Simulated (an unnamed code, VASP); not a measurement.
**BAs: VASP beside the unnamed code**

The input INCAR:

```
SYSTEM = BAs
PREC = Accurate ; ENCUT = 420
EDIFF = 1E-8 ; ISMEAR = -1
SIGMA = 0.03 ; LREAL = .FALSE.
LASPH = .TRUE. ; NELM = 120
ALGO = Normal ; ISIF = 2
LWAVE = .FALSE. ; LCHARG = .FALSE.
LEFG = .TRUE. ; NBANDS = 11
GGA_COMPAT = .FALSE.
```

Contents of KPOINTS:

```
Automatic mesh
0
G
  15 15 15
  0 0 0
```

File POSCAR:

```
BAs
1.0
    0.0477700000      2.4123850000      2.4123850000
    2.4123850000      0.0477700000      2.4123850000
    2.4123850000      2.4123850000      0.0477700000
B As
1 1
Direct
    0.0000000000      0.0000000000      0.0000000000
    0.7500000000      0.7500000000      0.7500000000
```

Input for the unnamed code:

```yaml
crystal:
  lattice:
    - [0.04777, 2.412385, 2.412385]
    - [2.412385, 0.04777, 2.412385]
    - [2.412385, 2.412385, 0.04777]
  atoms:
    - { symbol: B, position: [0.0, 0.0, 0.0] }
    - { symbol: As, position: [0.75, 0.75, 0.75] }
kpoints:
  mp_grid: { grid: [15, 15, 15] }
scf:
  occupations: { method: fermi_dirac, width: 0.03 }
hamiltonian:
  xc: lda
  pseudopotentials: { kind: paw }
output:
  forces: true
  stress: true
  eigenvalues: true
  efg: { contact_densities: true }
  write_density: true
  write_potential: true
  elf: true
  volumetric_format: npy
```

Change from the starting cell: equal xy, yz and zx shear strains of +2 %, PAW files.

Alike in both runs: task electric field gradients; functional LDA; k mesh 15 × 15 × 15; occupations fermi-dirac, width 0.03 eV; no spin polarisation.

|  | VASP | unnamed code |
| --- | --- | --- |
| version | VASP 6.6.1 | unnamed code |
| potentials or method | VASP PAW LDA potentials, release 64 (B, As) | PAW with the unnamed code's default frozen-core files, scalar-relativistic |
| plane-wave cutoff (eV) | 420 | 420 |
| valence electrons in the cell | 8 | 18 |

|  | VASP | unnamed code | unnamed code less VASP |
| --- | --- | --- | --- |
| rms of the force components (eV/Å) | 0.116 | 0.109 | -0.0068 |
| size of Vzz on the site where it differs most (V/Å²) | 24.4 | 23.6 | -0.83 |

LDA's correlation is that of Perdew and Zunger in VASP and of Perdew and Wang (1992) in the unnamed code. Atom by atom the forces differ by 0.007 eV/Å (rms over components). VASP's potentials hold 8 valence electrons a cell and the unnamed code's 18, so a difference there can come from the potentials and not from the codes.

Cost of the runs:

|  | VASP | unnamed code |
| --- | --- | --- |
| wall time | not given | 13 s |
| run on | 1 core | 1 thread |
| processor | Intel Xeon Platinum 8375C (Ice Lake) | Arm Neoverse V2 |
| launch command | `mpirun -np 1 vasp_std > vasp.out` | `dft run input.yaml --threads 1 --pin off --max-ram 3072MiB --backend cpu --events-out ev --progress --plain --runs-dir out` |

Each time is that of a single run on a shared host, so it is rough. A run may also have computed things that aren't shown. The unnamed code was a development build. These times show the scale of the cost.
